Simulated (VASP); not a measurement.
## PbF2: elastic constants with PBEsol

PbF2:

```
CELL_PARAMETERS angstrom
0.00000 2.87528 2.87528
2.87528 0.00000 2.87528
2.87528 2.87528 0.00000
ATOMIC_POSITIONS crystal
Pb 0.00000 0.00000 0.00000
F 0.25000 0.25000 0.25000
F 0.75000 0.75000 0.75000
```

```json
{
  "Program": "VASP 6.6.1",
  "Task": "elastic constants",
  "Functional": "PBEsol",
  "Potentials or basis": "VASP PAW PBE potentials, release 64 (Pb_d, F)",
  "Cutoff": "600 eV",
  "k mesh": "6 × 6 × 6",
  "Occupations": "gaussian, width 0.01 eV",
  "Spin": "no spin polarisation",
  "Dipole correction": "no",
  "Ions in elastic constants": "relaxed",
  "Further INCAR settings": "ALGO = Normal; EDIFF = 1e-08; NBANDS = 21; IBRION = 6; POTIM = 0.015; NSW = 1; ISIF = 3"
}
```

The elastic constants C11, C12, C44 are 140, 92, 22 GPa, the voigt bulk modulus is 108 GPa and the highest phonon frequency at Γ, LO-TO splitting left out is 283 cm⁻¹.

Phonon frequencies in cm⁻¹ (negative: imaginary):
```tsv
q point	frequencies
(0.000, 0.000, 0.000)	0 0 0 156 156 156 283 283 283
```

Elastic tensor in Voigt notation (GPa, in the Cartesian axes of the cell as first typed):
```
140  92  92   0   0   0
 92 140  92   0   0   0
 92  92 140   0   0   0
  0   0   0  22   0   0
  0   0   0   0  22   0
  0   0   0   0   0  22
```

Clamped-ion elastic tensor (GPa):
```
140  92  92   0   0   0
 92 140  92   0   0   0
 92  92 140   0   0   0
  0   0   0  51   0   0
  0   0   0   0  51   0
  0   0   0   0   0  51
```

Wall time 5.2 min on 1 thread of Intel(R) Xeon(R) 6975P-C (Granite Rapids), with other jobs on the host, peak memory 0.27 GiB.

On the elastic constants: the cell is under a pressure of 6.8 GPa, the mean of the first three numbers on OUTCAR's first "in kB" line. With IBRION = 6, VASP's tables follow a convention in which the nine constants of the upper-left block (C11, C12, …, C33) lack the cell's pressure, while stability, moduli and sound speeds follow from the slopes of stress against strain, which include it. So 6.8 GPa was added to those nine, and the others, such as C44, are unchanged. That makes C11 140 GPa in place of 134, and the Voigt bulk modulus 108 GPa in place of 101.

Caveat: the cell is under stress, which shifts elastic constants; the PAW data sets were made with another functional, which shifts forces and pressure a little.
